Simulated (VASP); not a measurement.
# W (Im-3m) in VASP: single point with PBEsol+D3(BJ)

Aim: the single point of W with PBEsol+D3(BJ).

All numbers are computed with VASP 6.6.1; they aren't measurements. Logs are shortened: lines on timing, memory, paths and dates and some standing lists are left out, and cuts for length are marked.

## 1. The cell of the first run

The structure is cubic, space group Im-3m (No. 229). The conventional cell has a = 3.130 Å, b = 3.130 Å, c = 3.130 Å, α = 90.00°, β = 90.00°, γ = 90.00°. Within 3.6 Å of W (site symmetry m-3m) lie 14 W at 2.71 to 3.13 Å.

## 2. Single point, PBEsol+D3(BJ)

INCAR reads:

```
SYSTEM = W
  PREC = Accurate
  ENCUT = 500
  EDIFF = 1E-6
  ISMEAR = 0
  SIGMA = 0.1
  LREAL = .False.
  LASPH = .True.
  NELM = 120
  ALGO = Normal
  ISIF = 2
  LWAVE = .False.
  LCHARG = .False.
  GGA = PS
  IVDW = 12
  NBANDS = 13
  GGA_COMPAT = .False.
```

KPOINTS reads:

```
regular mesh
0
Gamma
  18 18 18
  0 0 0
```

POSCAR reads:

```
W
1.0
   -1.5649337755      1.5649337755      1.5649337755
    1.5649337755     -1.5649337755      1.5649337755
    1.5649337755      1.5649337755     -1.5649337755
W
1
Direct
    0.0000000000      0.0000000000      0.0000000000
```

Potentials or basis: VASP PAW PBE potentials, release 64 (W_sv).

Run with:

```console
$ cat potpaw_PBE.64/W_sv/POTCAR > POTCAR
$ mpirun -np 1 vasp_std > vasp.out
```

OUTCAR:

```text
SYSTEM = W
   PREC = Accurate
   ENCUT = 500
   EDIFF = 1E-6
   ISMEAR = 0
   LREAL = .False.
   LASPH = .True.
   NELM = 120
   ISIF = 2
   GGA = PS
   IVDW = 12
 IVDW          = 12

 ion  position               nearest neighbor table
   1  0.000  0.000  0.000-

  LATTYP: Found a body centered cubic cell.
 ALAT       =     3.1298675510

  Lattice vectors:

 A1 = (  -1.5649337755,   1.5649337755,   1.5649337755)
 A2 = (   1.5649337755,  -1.5649337755,   1.5649337755)
 A3 = (   1.5649337755,   1.5649337755,  -1.5649337755)

Analysis of symmetry for initial positions (statically):
=====================================================================
 Subroutine PRICEL returns:
 Original cell was already a primitive cell.

 Routine SETGRP: Setting up the symmetry group for a
 body centered cubic supercell.

 Subroutine GETGRP returns: Found 48 space group operations
 (whereof 48 operations were pure point group operations)
 out of a pool of 48 trial point group operations.

The static configuration has the point symmetry O_h .

Analysis of symmetry for dynamics (positions and initial velocities):
=====================================================================
 Subroutine PRICEL returns:
 Original cell was already a primitive cell.

 Routine SETGRP: Setting up the symmetry group for a
 body centered cubic supercell.

 Subroutine GETGRP returns: Found 48 space group operations
 (whereof 48 operations were pure point group operations)
 out of a pool of 48 trial point group operations.

The dynamic configuration has the point symmetry O_h .

 Subroutine INISYM returns: Found 48 space group operations
 (whereof 48 operations are pure point group operations),
 and found     1 'primitive' translations

----------------------------------------------------------------------------------------

                                     Primitive cell

  volume of cell :      15.3302

  direct lattice vectors                    reciprocal lattice vectors
    -1.564933775  1.564933775  1.564933775     0.000000000  0.319502338  0.319502338
     1.564933775 -1.564933775  1.564933775     0.319502338  0.000000000  0.319502338
     1.564933775  1.564933775 -1.564933775     0.319502338  0.319502338  0.000000000

  length of vectors
     2.710544810  2.710544810  2.710544810     0.451844540  0.451844540  0.451844540

  position of ions in fractional coordinates (direct lattice)
     0.000000000  0.000000000  0.000000000

  ion indices of the primitive-cell ions
   primitive index   ion index
                 1           1

----------------------------------------------------------------------------------------

 KPOINTS: regular mesh

Automatic generation of k-mesh.
 Grid dimensions read from file:
 generate k-points for:   18   18   18

 Generating k-lattice:

  Cartesian coordinates                     Fractional coordinates (reciprocal lattice)
     0.000000000  0.017750130  0.017750130     0.055555556  0.000000000  0.000000000
     0.017750130  0.000000000  0.017750130     0.000000000  0.055555556  0.000000000
     0.017750130  0.017750130  0.000000000     0.000000000  0.000000000  0.055555556

  Length of vectors
     0.025102474  0.025102474  0.025102474

  Shift w.r.t. Gamma in fractional coordinates (k-lattice)
     0.000000000  0.000000000  0.000000000

 Subroutine IBZKPT returns following result:
 ===========================================

 Found    195 irreducible k-points:

 Following reciprocal coordinates:
            Coordinates               Weight
  0.000000  0.000000  0.000000      1.000000
  0.055556  0.000000  0.000000     12.000000
  0.111111  0.000000  0.000000     12.000000
  0.166667  0.000000  0.000000     12.000000
  0.222222  0.000000  0.000000     12.000000
  0.277778  0.000000  0.000000     12.000000
[... 16 lines left out ...]
  0.333333  0.111111 -0.000000     48.000000
  0.388889  0.111111 -0.000000     48.000000
 [... further k-points ...]
   k-points           NKPTS =    195   k-points in BZ     NKDIM =    195   number of bands    NBANDS=     13
   number of dos      NEDOS =    301   number of ions     NIONS =      1
   total plane-waves  NPLWV =   8000
   dimension x,y,z NGX =    20 NGY =   20 NGZ =   20
   dimension x,y,z NGXF=    40 NGYF=   40 NGZF=   40
   ions per type =               1
   NGX,Y,Z   is equivalent  to a cutoff of  12.27, 12.27, 12.27 a.u.
   NGXF,Y,Z  is equivalent  to a cutoff of  24.53, 24.53, 24.53 a.u.
 SYSTEM =  W
   PREC   = accura    normal or accurate (medium, high low for compatibility)
   ISTART =      0    job   : 0-new  1-cont  2-samecut
   ICHARG =      2    charge: 1-file 2-atom 10-const
   ISPIN  =      1    spin polarized calculation?
   LNONCOLLINEAR =      F non collinear calculations
   LSORBIT =      F    spin-orbit coupling
   LASPH  =      T    aspherical Exc in radial PAW
   ENCUT  =  500.0 eV  36.75 Ry    6.06 a.u.   4.94  4.94  4.94*2*pi/ulx,y,z
   NELM   =    120;   NELMIN=  2; NELMDL= -5     # of ELM steps
   EDIFF  = 0.1E-05   stopping-criterion for ELM
   LREAL  =      F    real-space projection
   EDIFFG = 0.1E-04   stopping-criterion for IOM
   NSW    =      0    number of steps for IOM
   IBRION =     -1    ionic relax: 0-MD 1-quasi-New 2-CG
   NFREE  =      0    steps in history (QN), initial steepest desc. (CG)
   ISIF   =      2    stress and relaxation
   ISYM   =      2    0-nonsym 1-usesym 2-fastsym
   POTIM  = 0.5000    time-step for ionic-motion
   TEBEG  =    0.0;   TEEND  =   0.0 temperature during run
   PSTRESS=    0.0 pullay stress
   NELECT =      14.0000    total number of electrons
   NUPDOWN=      -1.0000    fix difference up-down
   EMIN   =  10.00;   EMAX   =-10.00  energy-range for DOS
   EFERMI =   0.00;   METHOD = LEGACY
   ISMEAR =     0;   SIGMA  =   0.10  broadening in eV -4-tet -1-fermi 0-gaus
   EFERMI_NEDOS =   21; number of points for ismear=-14 and -15
   IALGO  =     38    algorithm
   IMIX   =      4    mixing-type and parameters
     AMIX     =   0.40;   BMIX     =  1.00
     AMIX_MAG =   1.60;   BMIX_MAG =  1.00
  volume/ion in A,a.u.               =      15.33       103.45
  Fermi-wavevector in a.u.,A,eV,Ry     =   1.588309  3.001468 34.323746  2.522724
  Thomas-Fermi vector in A             =   2.687332
   LORBIT       =      0    0 simple, 1 ext, 2 COOP (PROOUT), +10 PAW based schemes
   GGA     = PS    functional components
   LHFCALC =     F    Hartree Fock is set to
   AEXX    =    0.0000 exact exchange contribution
   IVDW    =    12    specifies the selected vdW correction
   LEPSILON=     F    determine dielectric tensor
   LRPA    =     F    only Hartree local field effects (RPA)
 non-spin polarized calculation
 Gauss-broadening in eV      SIGMA  =   0.10
  energy-cutoff  :      500.00
  volume of cell :       15.33
 maximum number of plane-waves:       402
   NGX =  9   NGY =  9   NGZ =  9

 number of electron      14.0000004 magnetization

 Free energy of the ion-electron system (eV)
  ---------------------------------------------------
  ext. energy  EPLUGINS =         0.00000000
  ---------------------------------------------------
  free energy    TOTEN  =       -13.79078580 eV

  energy without entropy =      -13.78735878  energy(sigma->0) =      -13.78907229

 E-fermi :  11.7527     XC(G=0): -13.9517

 val. band max:       11.7438234184   @ k =  -0.1667   0.1667   0.0556
 cond. band min:      11.7546275812   @ k =   0.5000   0.5000   0.2222
 fundamental gap:      0.0108041628
 Fermi energy:        11.7527408626

 k-point     1 :       0.0000    0.0000    0.0000
  band No.  band energies     occupation
      1     -62.3393      2.00000
      2     -25.8443      2.00000
      3     -25.8443      2.00000
      4     -25.8443      2.00000
      5       1.9267      2.00000
      6      10.4711      2.00000
      7      10.4711      2.00000
      8      10.4711      2.00000
      9      14.0799      0.00000
     10      14.0799      0.00000
     11      26.3805      0.00000
     12      26.3805      0.00000
     13      26.3805      0.00000

 k-point     2 :       0.0556    0.0000    0.0000
  band No.  band energies     occupation
      1     -62.3346      2.00000
      2     -25.8918      2.00000
      3     -25.8589      2.00000
      4     -25.8446      2.00000
      5       2.0835      2.00000
      6      10.3744      2.00000
      7      10.4497      2.00000
      8      10.6225      2.00000
      9      13.9214      0.00000
     10      14.0802      0.00000
     11      26.5176      0.00000
     12      26.6457      0.00000
     13      26.7786      0.00000

 k-point     3 :       0.1111    0.0000    0.0000
  band No.  band energies     occupation
      1     -62.3212      2.00000
      2     -26.0271      2.00000
      3     -25.9009      2.00000
      4     -25.8454      2.00000
      5       2.5350      2.00000
      6      10.1078      2.00000
      7      10.3565      2.00000
      8      11.0717      2.00000
      9      13.5857      0.00000
     10      14.0892      0.00000
     11      26.8657      0.00000
     12      27.4164      0.00000
     13      27.8001      0.00000
[... 305 lines left out ...]
 k-point    23 :       0.3333    0.1111   -0.0000
  band No.  band energies     occupation
      1     -62.1957      2.00000
      2     -27.1010      2.00000
      3     -26.3025      2.00000
      4     -25.9160      2.00000
      5       5.7448      2.00000
      6       8.3360      2.00000
      7      10.4624      2.00000
      8      13.7779      0.00000
      9      15.0204      0.00000
     10      17.4129      0.00000
     11      24.1784      0.00000
     12      25.4302      0.00000
     13      30.1475      0.00000

 k-point    24 :       0.3889    0.1111   -0.0000
  band No.  band energies     occupation
      1     -62.1829      2.00000
      2     -27.1994      2.00000
      3     -26.3510      2.00000
      4     -25.9178      2.00000
      5       5.7176      2.00000
      6       8.1890      2.00000
      7      11.2335      2.00000
      8      13.8673      0.00000
      9      15.2706      0.00000
     10      18.5139      0.00000
     11      23.1566      0.00000
     12      24.5299      0.00000
     13      29.1003      0.00000

 [... further k-points ...]

------------------------ aborting loop because EDIFF is reached ----------------------------------------

 Edisp (eV)   -0.76901

 E8    (eV) :    -0.5638

  FORCE on cell =-STRESS in cart. coord.  units (eV):
  Direction    XX          YY          ZZ          XY          YZ          ZX
  --------------------------------------------------------------------------------------
  -------------------------------------------------------------------------------------
  Total       0.06751     0.06751     0.06751     0.00000     0.00000    -0.00000
  in kB       7.05543     7.05543     7.05543     0.00000     0.00000    -0.00000
  external pressure =        7.06 kB  Pullay stress =        0.00 kB

 VOLUME and BASIS-vectors are now :
 -----------------------------------------------------------------------------
  energy-cutoff  :      500.00
  volume of cell :       15.33
      direct lattice vectors                 reciprocal lattice vectors
    -1.564933775  1.564933775  1.564933775     0.000000000  0.319502338  0.319502338
     1.564933775 -1.564933775  1.564933775     0.319502338  0.000000000  0.319502338
     1.564933775  1.564933775 -1.564933775     0.319502338  0.319502338  0.000000000

 POSITION                                       TOTAL-FORCE (eV/Angst)
 -----------------------------------------------------------------------------------
      0.00000      0.00000      0.00000        -0.000000     -0.000000      0.000000
 -----------------------------------------------------------------------------------
    total drift:                                0.000000      0.000000      0.000000

  FREE ENERGIE OF THE ION-ELECTRON SYSTEM (eV)
  ---------------------------------------------------
  free  energy   TOTEN  =       -14.5597908046 eV

  energy  without entropy=      -14.5563637859  energy(sigma->0) =      -14.55807730
```

Wall time 19 s (1 thread of Intel Xeon 8481C, shared host); peak memory 0.16 GiB.

What came out:

```yaml
Free_energy: -14.5598 eV
Pressure: 0.7 GPa
Band_gap_on_the_k_mesh: zero (bands 7 and 8 overlap by 6.72 eV)
Dispersion_energy_per_atom: -0.769 eV
```

Caveat: the PAW data sets were made with another functional, which shifts forces and pressure a little; spin-orbit coupling is left out, which moves the levels of the heavy elements.
